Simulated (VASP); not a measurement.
# TlMo4F (P4/mmm) in VASP: relaxation of cell and atoms with PBE

Aim: the relaxation of cell and atoms of TlMo4F with PBE.

Program: VASP 6.6.1. These are calculated values, not measurements. Logs are shortened: lines on timing, memory, paths and dates and some standing lists are left out, and cuts for length are marked.

## (1) The cell of the first run

Symmetry: P4/mmm, No. 123, tetragonal system. Conventional cell: a = 4.047 Å, b = 4.047 Å, c = 5.724 Å, α = 90.00°, β = 90.00°, γ = 90.00°. Within 3.2 Å of Tl (site symmetry 4/mmm) lie 8 Mo at 2.40 Å. Within 3.2 Å of Mo (site symmetry 2mm) lie 2 Tl at 2.40 Å and 2 F at 2.56 Å and 6 Mo at 2.59 to 3.13 Å. F (site symmetry 4/mmm) has 8 Mo at 2.56 Å within 3.4 Å.

The cell was generated, and may not be a known phase.

## (2) Relaxation of cell and atoms, PBE, collinear spin

INCAR

```
PREC = Accurate
ENCUT = 600
EDIFF = 1E-6
ISMEAR = 0
SIGMA = 0.1
LREAL = False
LASPH = True
NELM = 150
ALGO = Normal
ISIF = 3
LWAVE = False
LCHARG = False
ISPIN = 2
MAGMOM = 0 1 1 1 1 0
LORBIT = 11
LMAXMIX = 4
GGA = PE
IBRION = 2
NSW = 90
EDIFFG = -0.04
```

KPOINTS

```
regular mesh
0
Gamma
  4 4 4
```

POSCAR

```
TlMo4F
1.0
    4.0474629400      0.0000000000      0.0000000000
    0.0000000000      4.0474629400      0.0000000000
    0.0000000000      0.0000000000      5.7239309800
Tl Mo F
1 4 1
Direct
    0.5000000000      0.5000000000      0.5000000000
    0.5000000000      0.0000000000      0.7265759700
    0.0000000000      0.5000000000      0.2734240300
    0.5000000000      0.0000000000      0.2734240300
    0.0000000000      0.5000000000      0.7265759700
    0.0000000000      0.0000000000      0.0000000000
```

Potentials or basis: VASP PAW PBE potentials, release 64 (Tl_d, Mo_sv, F).

The run is started by

```bash
$ cat potpaw_PBE.64/Tl_d/POTCAR potpaw_PBE.64/Mo_sv/POTCAR potpaw_PBE.64/F/POTCAR > POTCAR
$ mpirun -np 1 vasp_std > vasp.out
```

OUTCAR:

```text
PREC = Accurate
   ENCUT = 600
   EDIFF = 1E-6
   ISMEAR = 0
   LREAL = False
   LASPH = True
   NELM = 150
   ISIF = 3
   ISPIN = 2
   LORBIT = 11
   GGA = PE
   IBRION = 2
   NSW = 90
   EDIFFG = -0.04

 ion  position               nearest neighbor table
   1  0.500  0.500  0.500-   2 2.40   3 2.40   4 2.40   5 2.40   2 2.40   4 2.40   3 2.40   5 2.40

   2  0.500  0.000  0.727-   1 2.40   1 2.40   6 2.56   6 2.56   4 2.59   5 2.86   5 2.86   5 2.86
                             5 2.86   4 3.13
   3  0.000  0.500  0.273-   1 2.40   1 2.40   6 2.56   6 2.56   5 2.59   4 2.86   4 2.86   4 2.86
                             4 2.86   5 3.13
   4  0.500  0.000  0.273-   1 2.40   1 2.40   6 2.56   6 2.56   2 2.59   3 2.86   3 2.86   3 2.86
                             3 2.86   2 3.13
   5  0.000  0.500  0.727-   1 2.40   1 2.40   6 2.56   6 2.56   3 2.59   2 2.86   2 2.86   2 2.86
                             2 2.86   3 3.13
   6  0.000  0.000  0.000-   2 2.56   3 2.56   4 2.56   5 2.56   3 2.56   5 2.56   2 2.56   4 2.56

  LATTYP: Found a simple tetragonal cell.
 ALAT       =     4.0474629400
 C/A-ratio  =     1.4142021965

  Lattice vectors:

 A1 = (   4.0474629400,   0.0000000000,   0.0000000000)
 A2 = (   0.0000000000,   4.0474629400,   0.0000000000)
 A3 = (   0.0000000000,   0.0000000000,   5.7239309800)

Analysis of symmetry for initial positions (statically):
=====================================================================
 Subroutine PRICEL returns:
 Original cell was already a primitive cell.

 Routine SETGRP: Setting up the symmetry group for a
 simple tetragonal supercell.

 Subroutine GETGRP returns: Found 16 space group operations
 (whereof 16 operations were pure point group operations)
 out of a pool of 16 trial point group operations.

The static configuration has the point symmetry D_4h.

Analysis of symmetry for dynamics (positions and initial velocities):
=====================================================================
 Subroutine PRICEL returns:
 Original cell was already a primitive cell.

 Routine SETGRP: Setting up the symmetry group for a
 simple tetragonal supercell.

 Subroutine GETGRP returns: Found 16 space group operations
 (whereof 16 operations were pure point group operations)
 out of a pool of 16 trial point group operations.

The dynamic configuration has the point symmetry D_4h.

Analysis of structural, dynamic, and magnetic symmetry:
=====================================================================
 Subroutine PRICEL returns:
 Original cell was already a primitive cell.

 Routine SETGRP: Setting up the symmetry group for a
 simple tetragonal supercell.

 Subroutine GETGRP returns: Found 16 space group operations
 (whereof 16 operations were pure point group operations)
 out of a pool of 16 trial point group operations.

The overall configuration has the point symmetry D_4h.

 Subroutine INISYM returns: Found 16 space group operations
 (whereof 16 operations are pure point group operations),
 and found     1 'primitive' translations

----------------------------------------------------------------------------------------

                                     Primitive cell

  volume of cell :      93.7692

  direct lattice vectors                    reciprocal lattice vectors
     4.047462940  0.000000000  0.000000000     0.247068352  0.000000000  0.000000000
     0.000000000  4.047462940  0.000000000     0.000000000  0.247068352  0.000000000
     0.000000000  0.000000000  5.723930980     0.000000000  0.000000000  0.174705111

  length of vectors
     4.047462940  4.047462940  5.723930980     0.247068352  0.247068352  0.174705111

  position of ions in fractional coordinates (direct lattice)
     0.500000000  0.500000000  0.500000000
     0.500000000  0.000000000  0.726575970
     0.000000000  0.500000000  0.273424030
     0.500000000  0.000000000  0.273424030
     0.000000000  0.500000000  0.726575970
     0.000000000  0.000000000  0.000000000

  ion indices of the primitive-cell ions
   primitive index   ion index
                 1           1
                 2           2
                 3           3
                 4           4
                 5           5
                 6           6

----------------------------------------------------------------------------------------

 KPOINTS: regular mesh

Automatic generation of k-mesh.
 Grid dimensions read from file:
 generate k-points for:    4    4    4

 Generating k-lattice:

  Cartesian coordinates                     Fractional coordinates (reciprocal lattice)
     0.061767088  0.000000000  0.000000000     0.250000000  0.000000000  0.000000000
     0.000000000  0.061767088  0.000000000     0.000000000  0.250000000  0.000000000
     0.000000000  0.000000000  0.043676278     0.000000000  0.000000000  0.250000000

  Length of vectors
     0.061767088  0.061767088  0.043676278

  Shift w.r.t. Gamma in fractional coordinates (k-lattice)
     0.000000000  0.000000000  0.000000000

 Subroutine IBZKPT returns following result:
 ===========================================

 Found     18 irreducible k-points:

 Following reciprocal coordinates:
            Coordinates               Weight
  0.000000  0.000000  0.000000      1.000000
  0.250000  0.000000  0.000000      4.000000
  0.500000  0.000000  0.000000      2.000000
  0.250000  0.250000  0.000000      4.000000
  0.500000  0.250000  0.000000      4.000000
  0.500000  0.500000  0.000000      1.000000
[... 10 lines left out ...]
  0.500000  0.250000  0.500000      4.000000
  0.500000  0.500000  0.500000      1.000000
   k-points           NKPTS =     18   k-points in BZ     NKDIM =     18   number of bands    NBANDS=     47
   number of dos      NEDOS =    301   number of ions     NIONS =      6
   total plane-waves  NPLWV =  49152
   dimension x,y,z NGX =    32 NGY =   32 NGZ =   48
   dimension x,y,z NGXF=    64 NGYF=   64 NGZF=   96
   ions per type =               1   4   1
   NGX,Y,Z   is equivalent  to a cutoff of  13.14, 13.14, 13.94 a.u.
   NGXF,Y,Z  is equivalent  to a cutoff of  26.29, 26.29, 27.88 a.u.
 SYSTEM =  unknown system
   PREC   = accura    normal or accurate (medium, high low for compatibility)
   ISTART =      0    job   : 0-new  1-cont  2-samecut
   ICHARG =      2    charge: 1-file 2-atom 10-const
   ISPIN  =      2    spin polarized calculation?
   LNONCOLLINEAR =      F non collinear calculations
   LSORBIT =      F    spin-orbit coupling
   LASPH  =      T    aspherical Exc in radial PAW
   ENCUT  =  600.0 eV  44.10 Ry    6.64 a.u.   8.08  8.08 11.43*2*pi/ulx,y,z
   NELM   =    150;   NELMIN=  2; NELMDL= -5     # of ELM steps
   EDIFF  = 0.1E-05   stopping-criterion for ELM
   LREAL  =      F    real-space projection
   EDIFFG = -.4E-01   stopping-criterion for IOM
   NSW    =     90    number of steps for IOM
   IBRION =      2    ionic relax: 0-MD 1-quasi-New 2-CG
   NFREE  =      1    steps in history (QN), initial steepest desc. (CG)
   ISIF   =      3    stress and relaxation
   ISYM   =      2    0-nonsym 1-usesym 2-fastsym
   POTIM  = 0.5000    time-step for ionic-motion
   TEBEG  =    0.0;   TEEND  =   0.0 temperature during run
   PSTRESS=    0.0 pullay stress
   NELECT =      76.0000    total number of electrons
   NUPDOWN=      -1.0000    fix difference up-down
   EMIN   =  10.00;   EMAX   =-10.00  energy-range for DOS
   EFERMI =   0.00;   METHOD = LEGACY
   ISMEAR =     0;   SIGMA  =   0.10  broadening in eV -4-tet -1-fermi 0-gaus
   EFERMI_NEDOS =   21; number of points for ismear=-14 and -15
   IALGO  =     38    algorithm
   IMIX   =      4    mixing-type and parameters
     AMIX     =   0.40;   BMIX     =  1.00
     AMIX_MAG =   1.60;   BMIX_MAG =  1.00
  volume/ion in A,a.u.               =      15.63       105.46
  Fermi-wavevector in a.u.,A,eV,Ry     =   1.526368  2.884418 31.698852  2.329800
  Thomas-Fermi vector in A             =   2.634411
   LORBIT       =     11    0 simple, 1 ext, 2 COOP (PROOUT), +10 PAW based schemes
   GGA     = PE    functional components
   LHFCALC =     F    Hartree Fock is set to
   AEXX    =    0.0000 exact exchange contribution
   IVDW    =     0    specifies the selected vdW correction
   LEPSILON=     F    determine dielectric tensor
   LRPA    =     F    only Hartree local field effects (RPA)
 conjugate gradient relaxation of ions
 spin polarized calculation
 Gauss-broadening in eV      SIGMA  =   0.10
  energy-cutoff  :      600.00
  volume of cell :       93.77
 maximum number of plane-waves:      3176
   NGX = 17   NGY = 17   NGZ = 23

--------------------------------------- Ionic step        1  -------------------------------------------

 number of electron      76.0000024 magnetization       0.0001919

 Free energy of the ion-electron system (eV)
  ---------------------------------------------------
  ext. energy  EPLUGINS =         0.00000000
  ---------------------------------------------------
  free energy    TOTEN  =       -34.36662687 eV

  energy without entropy =      -34.32205854  energy(sigma->0) =      -34.34434271

------------------------ aborting loop because EDIFF is reached ----------------------------------------

  FORCE on cell =-STRESS in cart. coord.  units (eV):
  Direction    XX          YY          ZZ          XY          YZ          ZX
  --------------------------------------------------------------------------------------
  -------------------------------------------------------------------------------------
  Total       31.0365830     31.0365830     26.7554210      0.0000000     -0.0000000      0.0000000
  in kB      530.3033045    530.3033045    457.1536808      0.0000000     -0.0000000      0.0000000
  external PRESSURE =     505.9200966 kB  Pullay stress =       0.0000000 kB
[... 3732 lines left out ...]
     46      12.9943      0.00000
     47      13.3718      0.00000

[... ionic steps 4 to 27 ...]

--------------------------------------- Ionic step       28  -------------------------------------------

 number of electron      76.0000031 magnetization      -0.0000016

 number of electron      76.0000031 magnetization       0.0000009

------------------------ aborting loop because EDIFF is reached ----------------------------------------

  FORCE on cell =-STRESS in cart. coord.  units (eV):
  Direction    XX          YY          ZZ          XY          YZ          ZX
  --------------------------------------------------------------------------------------
  -------------------------------------------------------------------------------------
  Total       -0.5046903     -0.5046903      0.2431133      0.0000000      0.0000000     -0.0000000
  in kB       -6.9507285     -6.9507285      3.3482213      0.0000000      0.0000000     -0.0000000
  external PRESSURE =      -3.5177452 kB  Pullay stress =       0.0000000 kB
[... 69 lines left out ...]
--------------------------------------- Ionic step       30  -------------------------------------------

 number of electron      76.0000019 magnetization      -0.0000015

 number of electron      76.0000019 magnetization       0.0000010

 Free energy of the ion-electron system (eV)
  ---------------------------------------------------
  ext. energy  EPLUGINS =         0.00000000
  ---------------------------------------------------
  free energy    TOTEN  =       -41.44227485 eV

  energy without entropy =      -41.42281824  energy(sigma->0) =      -41.43254655

 E-fermi :   8.2442     XC(G=0): -11.3351

 val. band max:        8.1450145544   @ k =   0.5000   0.5000   0.2500
 cond. band min:       8.2477560805   @ k =   0.2500   0.2500   0.5000
 fundamental gap:      0.1027415262
 Fermi energy:         8.2442475746

 spin component 1

 k-point     1 :       0.0000    0.0000    0.0000
  band No.  band energies     occupation
      1     -52.9883      1.00000
      2     -52.9502      1.00000
      3     -52.3656      1.00000
      4     -52.3311      1.00000
      5     -28.2679      1.00000
      6     -28.2059      1.00000
[... 1492 lines left out ...]
     46      11.0786      0.00000
     47      11.1925      0.00000

 k-point    13 :       0.0000    0.0000    0.5000
  band No.  band energies     occupation
      1     -52.986
```

Wall time 47 min (1 thread of Oxide Virtual Turin-like, shared host); peak memory 0.31 GiB.

What came out:

- Free energy: -41.4423 eV
- Relaxed volume: 19.34 Å³/atom
- Relaxed cell: a = 4.487 Å, b = 4.487 Å, c = 5.761 Å, α = 90.00°, β = 90.00°, γ = 90.00°
- Space group after relaxing (to 0.1 Å): P4/mmm (No. 123)
- Pressure after relaxing: -0.2 GPa
- Largest force after relaxing: 0.011 eV/Å
- Band gap on the k mesh: zero (filled and empty bands overlap)
- Net moment: 0.00 μB per cell
- Valence electrons inside the program's atomic spheres: Tl 11.49; Mo 12.56; F 6.03

Forces in eV/Å, atoms in the order of the input:
```
Tl   0.000  0.000  0.000
Mo   0.000  0.000  0.011
Mo   0.000  0.000 -0.011
Mo   0.000  0.000 -0.011
Mo   0.000  0.000  0.011
F    0.000  0.000  0.000
```

Final structure:
```
CELL_PARAMETERS angstrom
4.48734 0.00000 0.00000
0.00000 4.48734 0.00000
0.00000 0.00000 5.76128
ATOMIC_POSITIONS crystal
Tl 0.50000 0.50000 0.50000
Mo 0.50000 0.00000 0.81326
Mo 0.00000 0.50000 0.18674
Mo 0.50000 0.00000 0.18674
Mo 0.00000 0.50000 0.81326
F 0.00000 0.00000 0.00000
```

Caveat: the k points lie up to 0.35 Å⁻¹ apart in the final cell, too coarse for converged energies and pressures of a metal; the volume moved by over 15 % at a fixed basis, so the end points are rough; spin-orbit coupling is left out, which moves the levels of the heavy elements.

The gap in the log of VASP goes by the Fermi energy; the results here count the filled bands.